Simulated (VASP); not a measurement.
Write the native input for VASP 6.6.1 that does the following.

| Property | Result |
| --- | --- |
| Task | relaxation of cell and atoms |
| Functional | PBE |
| Dispersion | D3(BJ) |
| Potentials or basis | VASP PAW PBE potentials, release 64 (Si, O) |
| Cutoff | 600 eV |
| k mesh | 12 × 12 × 6 |
| Occupations | gaussian, width 0.02 eV |
| Spin | no spin polarisation |
| Dipole correction | no |
| Further INCAR settings | ALGO = Normal; EDIFF = 1e-07; IBRION = 2; EDIFFG = -0.01; NSW = 100; ISIF = 3 |

The structure of SiO2 lies in POSCAR:

```
SiO2
1.0
    2.6864178247      0.0000000000      0.0000000000
   -1.3432089124      2.3265060814      0.0000000000
    0.0000000000      0.0000000000      4.5862574355
Si O
1 2
Direct
    0.0000000000      0.0000000000      0.0000000000
    0.3333333333      0.6666666667      0.8003724373
    0.6666666667      0.3333333333      0.1996275627
```

One way to write it, as run:

INCAR

```
PREC     = Accurate       # precision mode
ENCUT    = 600            # plane-wave cutoff, eV
EDIFF    = 1E-7           # SCF threshold, eV
ISMEAR   = 0              # smearing method
SIGMA    = 0.02           # smearing width, eV
LREAL    = False          # projectors in reciprocal space
LASPH    = True           # aspherical terms in the spheres
NELM     = 120            # most SCF steps
ALGO     = Normal         # electronic algorithm
ISIF     = 3              # what is computed and relaxed
LWAVE    = False          # write WAVECAR
LCHARG   = False          # write CHGCAR
GGA      = PE             # functional
IVDW     = 12             # dispersion correction
IBRION   = 2              # ionic algorithm
NSW      = 100            # ionic steps
EDIFFG   = -0.01          # ionic threshold
GGA_COMPAT= False        
NELMIN   = 4
```

KPOINTS

```
regular mesh
0
Gamma
  12 12 6
```

Potentials or basis: VASP PAW PBE potentials, release 64 (Si, O).

Command:

```console
$ cat potpaw_PBE.64/Si/POTCAR potpaw_PBE.64/O/POTCAR > POTCAR
$ mpirun -np 1 vasp_std > vasp.out
```

Results of the run:

The relaxed volume is 9.50 Å³/atom, the relaxed cell is a = 2.690 Å, b = 2.690 Å, c = 4.548 Å, α = 90.00°, β = 90.00°, γ = 120.00° and the space group after relaxing (to 0.1 Å) is P-3m1 (No. 164). The energy gained by relaxing is 0.1 meV/atom and the ionic steps are 9. The pressure after relaxing is -0.1 GPa and the largest force after relaxing is 0.004 eV/Å. The band gap on the k mesh is 6.06 eV (least direct gap 6.30 eV) and the dispersion energy per atom is -0.189 eV.

Run time: 2.3 min on 1 thread of Intel Xeon 8481C (shared host), peak memory 0.19 GiB.
